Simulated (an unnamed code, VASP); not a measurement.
GaAs in VASP and in the unnamed code

```xyz
2
Lattice="2.6990 0.0000 0.0000 0.0000 5.2314 0.0000 0.0000 0.0000 2.7444" Properties=species:S:1:pos:R:3 pbc="T T T"
Ga    0.0000    2.6157    2.2635
As    0.0000    0.0000    2.2647
```

Change from the starting cell: strain -0.0400 x Voigt [0, 1, 0, 0, 0, 0], atoms carried along.

Alike in both runs: task single point; functional PBE; k mesh 22 × 12 × 22; occupations gaussian, width 0.15 eV; no spin polarisation.

|  | VASP | unnamed code |
| --- | --- | --- |
| version | VASP 6.6.1 | unnamed code |
| potentials or method | VASP PAW PBE potentials, release 64 (Ga_d, As), cutoff 520 eV | scalar-relativistic, plane waves, PAW |
| valence electrons in the cell | 18 | 28 |

```csv
,VASP,unnamed code,unnamed code less VASP
gap on the k mesh at the Fermi level (eV),none,none,-
pressure (GPa),3.0,2.9,-0.17
"traceless stress, the component that is largest in VASP (GPa)",4.63,4.60,-0.038
```

A gap of «none» marks a metal or a gap that the smearing closes. VASP's potentials hold 18 valence electrons a cell and the unnamed code's 28, so a difference there can come from the potentials and not from the codes.

Run times:

|  | VASP | unnamed code |
| --- | --- | --- |
| wall time | not given | 22 s |
| run on | 1 core | 1 thread |
| processor | Intel Xeon Platinum 8259CL (Skylake/Cascade Lake) | AMD EPYC 9R45 (Zen 5) |
| launch command | `mpirun -np 1 vasp_std > vasp.out` | `dft run input.yaml --threads 1 --pin off --max-ram 2560MiB --backend cpu --events-out ev --progress --plain --runs-dir out` |

Each time is that of a single run on a shared host, so it is rough. A run may also have computed things that aren't shown. The unnamed code was a development build. These times show the scale of the cost.
